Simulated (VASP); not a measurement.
# C (R-3m) in VASP: a series of runs

Runs on C. Level: PBEsol. Tasks: single point.

All numbers are computed with VASP 6.6.1; they aren't measurements. Logs are shortened: lines on timing, memory, paths and dates and some standing lists are left out, and cuts for length are marked.

## Step 1: The cell of the first run

It takes space group R-3m (No. 166, trigonal). The conventional cell has a = 2.475 Å, b = 2.475 Å, c = 6.026 Å, α = 90.00°, β = 90.00°, γ = 120.00°. Within 2.0 Å of C (site symmetry 3m) lie 4 C at 1.51 Å.

## Step 2: Single point, PBEsol (strained cell)

INCAR

```
SYSTEM = C
ALGO     = Normal         ! electronic algorithm
EDIFF    = 1E-6           ! SCF threshold, eV
ENCUT    = 600            ! plane-wave cutoff, eV
GGA      = PS             ! functional
GGA_COMPAT= .False.      
ISIF     = 2              ! what is computed and relaxed
ISMEAR   = 0              ! smearing method
LASPH    = .True.         ! aspherical terms in the spheres
LCHARG   = .False.        ! write CHGCAR
LREAL    = .False.        ! projectors in reciprocal space
LWAVE    = .False.        ! write WAVECAR
NBANDS   = 11             ! bands
NELM     = 120            ! most SCF steps
PREC     = Accurate       ! precision mode
SIGMA    = 0.02           ! smearing width, eV
```

KPOINTS

```
k-points
0
Gamma
  9 9 9
  0 0 0
```

POSCAR

```
C
1.0
   -0.0071073303      1.7430727498      1.7430727498
    1.7430727498     -0.0071073303      1.7430727498
    1.7430727498      1.7430727498     -0.0071073303
C
2
Direct
   -0.0000972440     -0.0000972440     -0.0000972440
    0.2500972440      0.2500972440      0.2500972440
```

Potentials or basis: VASP PAW PBE potentials, release 64 (C).

Run with:

```console
$ cat potpaw_PBE.64/C/POTCAR > POTCAR
$ mpirun -np 1 vasp_std > vasp.out
```

OUTCAR:

```text
SYSTEM = C
   EDIFF = 1E-6
   ENCUT = 600
   GGA = PS
   ISIF = 2
   ISMEAR = 0
   LASPH = .True.
   LREAL = .False.
   NELM = 120
   PREC = Accurate

 ion  position               nearest neighbor table
   1  1.000  1.000  1.000-   2 1.51   2 1.51   2 1.51   2 1.51
   2  0.250  0.250  0.250-   1 1.51   1 1.51   1 1.51   1 1.51

  LATTYP: Found a trigonal (rhomboedric) cell.
 ALAT       =     2.4650873689
 COS(alpha) =     0.4959184055

  Lattice vectors:

 A1 = (  -0.0071073303,   1.7430727498,   1.7430727498)
 A2 = (   1.7430727498,  -0.0071073303,   1.7430727498)
 A3 = (   1.7430727498,   1.7430727498,  -0.0071073303)

Analysis of symmetry for initial positions (statically):
=====================================================================
 Subroutine PRICEL returns:
 Original cell was already a primitive cell.

 Routine SETGRP: Setting up the symmetry group for a
 trigonal (rhombohedral) supercell.

 Subroutine GETGRP returns: Found 12 space group operations
 (whereof  6 operations were pure point group operations)
 out of a pool of 12 trial point group operations.

The static configuration has the point symmetry C_3v.
 The point group associated with its full space group is D_3d.

Analysis of symmetry for dynamics (positions and initial velocities):
=====================================================================
 Subroutine PRICEL returns:
 Original cell was already a primitive cell.

 Routine SETGRP: Setting up the symmetry group for a
 trigonal (rhombohedral) supercell.

 Subroutine GETGRP returns: Found 12 space group operations
 (whereof  6 operations were pure point group operations)
 out of a pool of 12 trial point group operations.

The dynamic configuration has the point symmetry C_3v.
 The point group associated with its full space group is D_3d.

 Subroutine INISYM returns: Found 12 space group operations
 (whereof  6 operations are pure point group operations),
 and found     1 'primitive' translations

----------------------------------------------------------------------------------------

                                     Primitive cell

  volume of cell :      10.6567

  direct lattice vectors                    reciprocal lattice vectors
    -0.007107330  1.743072750  1.743072750    -0.285101262  0.286268514  0.286268514
     1.743072750 -0.007107330  1.743072750     0.286268514 -0.285101262  0.286268514
     1.743072750  1.743072750 -0.007107330     0.286268514  0.286268514 -0.285101262

  length of vectors
     2.465087369  2.465087369  2.465087369     0.495158615  0.495158615  0.495158615

  position of ions in fractional coordinates (direct lattice)
     0.999902756  0.999902756  0.999902756
     0.250097244  0.250097244  0.250097244

  ion indices of the primitive-cell ions
   primitive index   ion index
                 1           1
                 2           2

----------------------------------------------------------------------------------------

 KPOINTS: k-points

Automatic generation of k-mesh.
 Grid dimensions read from file:
 generate k-points for:    9    9    9

 Generating k-lattice:

  Cartesian coordinates                     Fractional coordinates (reciprocal lattice)
    -0.031677918  0.031807613  0.031807613     0.111111111  0.000000000  0.000000000
     0.031807613 -0.031677918  0.031807613     0.000000000  0.111111111  0.000000000
     0.031807613  0.031807613 -0.031677918     0.000000000  0.000000000  0.111111111

  Length of vectors
     0.055017624  0.055017624  0.055017624

  Shift w.r.t. Gamma in fractional coordinates (k-lattice)
     0.000000000  0.000000000  0.000000000

 Subroutine IBZKPT returns following result:
 ===========================================

 Found     85 irreducible k-points:

 Following reciprocal coordinates:
            Coordinates               Weight
  0.000000  0.000000  0.000000      1.000000
  0.111111 -0.000000 -0.000000      6.000000
  0.222222  0.000000  0.000000      6.000000
  0.333333  0.000000 -0.000000      6.000000
  0.444444  0.000000  0.000000      6.000000
  0.111111  0.111111 -0.000000      6.000000
[... 16 lines left out ...]
 -0.333333  0.333333  0.000000      6.000000
  0.444444  0.444444 -0.000000      6.000000
 [... further k-points ...]
   k-points           NKPTS =     85   k-points in BZ     NKDIM =     85   number of bands    NBANDS=     11
   number of dos      NEDOS =    301   number of ions     NIONS =      2
   total plane-waves  NPLWV =   8000
   dimension x,y,z NGX =    20 NGY =   20 NGZ =   20
   dimension x,y,z NGXF=    40 NGYF=   40 NGZF=   40
   ions per type =               2
   NGX,Y,Z   is equivalent  to a cutoff of  13.49, 13.49, 13.49 a.u.
   NGXF,Y,Z  is equivalent  to a cutoff of  26.98, 26.98, 26.98 a.u.
 SYSTEM =  C
   PREC   = accura    normal or accurate (medium, high low for compatibility)
   ISTART =      0    job   : 0-new  1-cont  2-samecut
   ICHARG =      2    charge: 1-file 2-atom 10-const
   ISPIN  =      1    spin polarized calculation?
   LNONCOLLINEAR =      F non collinear calculations
   LSORBIT =      F    spin-orbit coupling
   LASPH  =      T    aspherical Exc in radial PAW
   ENCUT  =  600.0 eV  44.10 Ry    6.64 a.u.   4.92  4.92  4.92*2*pi/ulx,y,z
   NELM   =    120;   NELMIN=  2; NELMDL= -5     # of ELM steps
   EDIFF  = 0.1E-05   stopping-criterion for ELM
   LREAL  =      F    real-space projection
   EDIFFG = 0.1E-04   stopping-criterion for IOM
   NSW    =      0    number of steps for IOM
   IBRION =     -1    ionic relax: 0-MD 1-quasi-New 2-CG
   NFREE  =      0    steps in history (QN), initial steepest desc. (CG)
   ISIF   =      2    stress and relaxation
   ISYM   =      2    0-nonsym 1-usesym 2-fastsym
   POTIM  = 0.5000    time-step for ionic-motion
   TEBEG  =    0.0;   TEEND  =   0.0 temperature during run
   PSTRESS=    0.0 pullay stress
   NELECT =       8.0000    total number of electrons
   NUPDOWN=      -1.0000    fix difference up-down
   EMIN   =  10.00;   EMAX   =-10.00  energy-range for DOS
   EFERMI =   0.00;   METHOD = LEGACY
   ISMEAR =     0;   SIGMA  =   0.02  broadening in eV -4-tet -1-fermi 0-gaus
   EFERMI_NEDOS =   21; number of points for ismear=-14 and -15
   IALGO  =     38    algorithm
   IMIX   =      4    mixing-type and parameters
     AMIX     =   0.40;   BMIX     =  1.00
     AMIX_MAG =   1.60;   BMIX_MAG =  1.00
  volume/ion in A,a.u.               =       5.33        35.96
  Fermi-wavevector in a.u.,A,eV,Ry     =   1.487864  2.811655 30.119756  2.213740
  Thomas-Fermi vector in A             =   2.600971
   LORBIT       =      0    0 simple, 1 ext, 2 COOP (PROOUT), +10 PAW based schemes
   GGA     = PS    functional components
   LHFCALC =     F    Hartree Fock is set to
   AEXX    =    0.0000 exact exchange contribution
   IVDW    =     0    specifies the selected vdW correction
   LEPSILON=     F    determine dielectric tensor
   LRPA    =     F    only Hartree local field effects (RPA)
 non-spin polarized calculation
 Gauss-broadening in eV      SIGMA  =   0.02
  energy-cutoff  :      600.00
  volume of cell :       10.66
 maximum number of plane-waves:       364
   NGX =  9   NGY =  9   NGZ =  9

 number of electron       7.9999999 magnetization

 Free energy of the ion-electron system (eV)
  ---------------------------------------------------
  ext. energy  EPLUGINS =         0.00000000
  ---------------------------------------------------
  free energy    TOTEN  =       -19.20529593 eV

  energy without entropy =      -19.20529593  energy(sigma->0) =      -19.20529593

 E-fermi :  10.7413     XC(G=0): -13.7433

 val. band max:       10.6571768559   @ k =   0.0000   0.0000   0.0000
 cond. band min:      14.8139937943   @ k =   0.3333   0.3333   0.0000
 fundamental gap:      4.1568169383
 Fermi energy:        10.7412786065

 k-point     1 :       0.0000    0.0000    0.0000
  band No.  band energies     occupation
      1     -11.7470      2.00000
      2      10.6200      2.00000
      3      10.6200      2.00000
      4      10.6572      2.00000
      5      16.2881      0.00000
      6      16.2881      0.00000
      7      16.4547      0.00000
      8      25.4547      0.00000
      9      30.4188      0.00000
     10      37.8073      0.00000
     11      37.8073      0.00000

 k-point     2 :       0.1111   -0.0000   -0.0000
  band No.  band energies     occupation
      1     -11.3907      2.00000
      2       8.5008      2.00000
      3      10.0471      2.00000
      4      10.0794      2.00000
      5      17.0443      0.00000
      6      17.1787      0.00000
      7      17.5685      0.00000
      8      25.6334      0.00000
      9      30.9684      0.00000
     10      34.7469      0.00000
     11      34.8424      0.00000

 k-point     3 :       0.2222    0.0000    0.0000
  band No.  band energies     occupation
      1     -10.3293      2.00000
      2       4.6739      2.00000
      3       9.0124      2.00000
      4       9.0366      2.00000
      5      18.3557      0.00000
      6      18.4745      0.00000
      7      19.0886      0.00000
      8      26.0891      0.00000
      9      31.7961      0.00000
     10      33.2956      0.00000
     11      33.4606      0.00000

 k-point     4 :       0.3333    0.0000   -0.0000
  band No.  band energies     occupation
      1      -8.5919      2.00000
      2       0.7672      2.00000
      3       8.1736      2.00000
      4       8.1866      2.00000
      5      19.0965      0.00000
      6      19.1979      0.00000
      7      19.9647      0.00000
      8      26.5228      0.00000
      9      32.2434      0.00000
     10      34.2105      0.00000
     11      34.4422      0.00000
[... 239 lines left out ...]
 k-point    22 :      -0.4444    0.3333   -0.0000
  band No.  band energies     occupation
      1      -3.7314      2.00000
      2      -0.9469      2.00000
      3       1.4713      2.00000
      4       4.8492      2.00000
      5      16.2837      0.00000
      6      20.7171      0.00000
      7      25.7913      0.00000
      8      26.8481      0.00000
      9      31.1797      0.00000
     10      35.7104      0.00000
     11      38.3684      0.00000

 k-point    23 :      -0.3333    0.3333    0.0000
  band No.  band energies     occupation
      1      -3.9171      2.00000
      2      -0.6966      2.00000
      3       0.5753      2.00000
      4       5.6635      2.00000
      5      17.1020      0.00000
      6      24.1606      0.00000
      7      24.7022      0.00000
      8      26.6445      0.00000
      9      28.0037      0.00000
     10      34.8239      0.00000
     11      36.4748      0.00000

 k-point    24 :       0.4444    0.4444   -0.0000
  band No.  band energies     occupation
      1      -4.4098      2.00000
      2      -0.6758      2.00000
      3       3.9768      2.00000
      4       4.0726      2.00000
      5      14.9518      0.00000
      6      16.0512      0.00000
      7      27.9678      0.00000
      8      27.9884      0.00000
      9      34.5037      0.00000
     10      35.0907      0.00000
     11      44.3175      0.00000

 [... further k-points ...]
[... 5 lines left out ...]
  --------------------------------------------------------------------------------------
  -------------------------------------------------------------------------------------
  Total        1.7389248      1.7389248      1.7389248      0.1748087      0.1748087      0.1748087
  in kB      261.4367921    261.4367921    261.4367921     26.2814287     26.2814287     26.2814287
  external PRESSURE =     261.4367921 kB  Pullay stress =       0.0000000 kB

 VOLUME and BASIS-vectors are now :
 -----------------------------------------------------------------------------
  energy-cutoff  :      600.00
  volume of cell :       10.66
      direct lattice vectors                 reciprocal lattice vectors
    -0.007107330  1.743072750  1.743072750    -0.285101262  0.286268514  0.286268514
     1.743072750 -0.007107330  1.743072750     0.286268514 -0.285101262  0.286268514
     1.743072750  1.743072750 -0.007107330     0.286268514  0.286268514 -0.285101262

 POSITION                                       TOTAL-FORCE (eV/Angst)
 -----------------------------------------------------------------------------------
      3.47870      3.47870      3.47870        -0.001730     -0.001730     -0.001730
      0.87010      0.87010      0.87010         0.001730      0.001730      0.001730
 -----------------------------------------------------------------------------------
    total drift:                                0.000000      0.000000     -0.000000

  FREE ENERGIE OF THE ION-ELECTRON SYSTEM (eV)
  ---------------------------------------------------
  free  energy   TOTEN  =       -19.2052959321 eV

  energy  without entropy=      -19.2052959321  energy(sigma->0) =      -19.20529593
```

Run time: 14 s. Hardware: 1 thread of Intel Xeon 8259CL, shared host; peak memory 0.12 GiB.

What came out:

```
Free energy            : -19.2053 eV
Pressure               : 26.1 GPa
Band gap on the k mesh : 4.16 eV (least direct gap 5.63 eV)
```

Forces on the atoms (eV/Å):
```
C   -0.002 -0.002 -0.002
C    0.002  0.002  0.002
```

Caveat: the cell differs from its parent crystal (strained cell); the cell stands under pressure; the PAW data sets were made with another functional, which shifts forces and pressure a little. A k mesh can miss the band edges.

(Continued in part 2 of 2.)
